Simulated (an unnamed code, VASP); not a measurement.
SrMg2O3: VASP beside the unnamed code

INCAR

```
SYSTEM = SrMg2O3
PREC     = Accurate       ! precision mode
ENCUT    = 520            ! plane-wave cutoff, eV
EDIFF    = 1E-7           ! SCF threshold, eV
ISMEAR   = 0              ! smearing method
SIGMA    = 0.01           ! smearing width, eV
LREAL    = .False.        ! projectors in reciprocal space
LASPH    = .True.         ! aspherical terms in the spheres
NELM     = 80             ! most SCF steps
ALGO     = Normal         ! electronic algorithm
ISIF     = 2              ! what is computed and relaxed
LWAVE    = .False.        ! write WAVECAR
LCHARG   = .False.        ! write CHGCAR
GGA      = PE             ! functional
NBANDS   = 25             ! bands
```

The input KPOINTS:

```
regular mesh
0
Gamma
  8 8 8
  0 0 0
```

File POSCAR:

```
SrMg2O3
1.0
   -1.6640651508      1.6640651508      6.7650285803
    1.6640651508     -1.6640651508      6.7650285803
    1.6640651508      1.6640651508     -6.7650285803
Mg O Sr
2 3 1
Direct
    0.8250995662      0.8250995662      0.0000000000
    0.1749004338      0.1749004338      0.0000000000
    0.6785132757      0.6785132757      0.0000000000
    0.0000000000      0.0000000000      0.0000000000
    0.3214867243      0.3214867243      0.0000000000
    0.5000000000      0.5000000000      0.0000000000
```

Input for the unnamed code:

```yaml
crystal:
  lattice:
    - [-1.6640651508, 1.6640651508, 6.7650285803]
    - [1.6640651508, -1.6640651508, 6.7650285803]
    - [1.6640651508, 1.6640651508, -6.7650285803]
  atoms:
    - { symbol: Mg, position: [0.8250995662, 0.8250995662, 0.0] }
    - { symbol: O, position: [0.6785132757, 0.6785132757, 0.0] }
    - { symbol: Mg, position: [0.1749004338, 0.1749004338, 0.0] }
    - { symbol: O, position: [0.0, 0.0, 0.0] }
    - { symbol: Sr, position: [0.5, 0.5, 0.0] }
    - { symbol: O, position: [0.3214867243, 0.3214867243, 0.0] }
kpoints:
  mp_grid: { grid: [8, 8, 8] }
hamiltonian:
  xc: pbe
scf:
  occupations: { method: fixed }
  n_extra_bands: 5
output:
  forces: true
  stress: true
  eigenvalues: true
```

Alike in both runs: task single point; functional PBE; k mesh 8 × 8 × 8; no spin polarisation.

|  | VASP | unnamed code |
| --- | --- | --- |
| version | VASP 6.6.1 | unnamed code |
| potentials or method | VASP PAW PBE potentials, release 64 (Mg, O, Sr_sv) | plane waves, PAW |
| plane-wave cutoff (eV) | 520 | 420 |
| occupations | gaussian, width 0.01 eV | fixed |
| valence electrons in the cell | 32 | 48 |

|  | VASP | unnamed code | unnamed code less VASP |
| --- | --- | --- | --- |
| gap on the k mesh at the Fermi level (eV) | 2.42 | 2.44 | +0.020 |
| pressure (GPa) | 4.0 | 3.7 | -0.28 |
| rms of the force components (eV/Å) | 0.043 | 0.049 | +0.0055 |

VASP's potentials hold 32 valence electrons a cell and the unnamed code's 48, so a difference there can come from the potentials and not from the codes.

Run times:

- unnamed code: 3.7 s of wall time on 2 threads of an Arm Neoverse V1, started by `dft run input.yaml --threads 2 --pin off --max-ram 3686MiB --backend cpu --events-out ev --progress --plain --runs-dir out`.

Each time is that of a single run on a shared host, so it is rough. A run may also have computed things that aren't shown. The unnamed code was a development build.
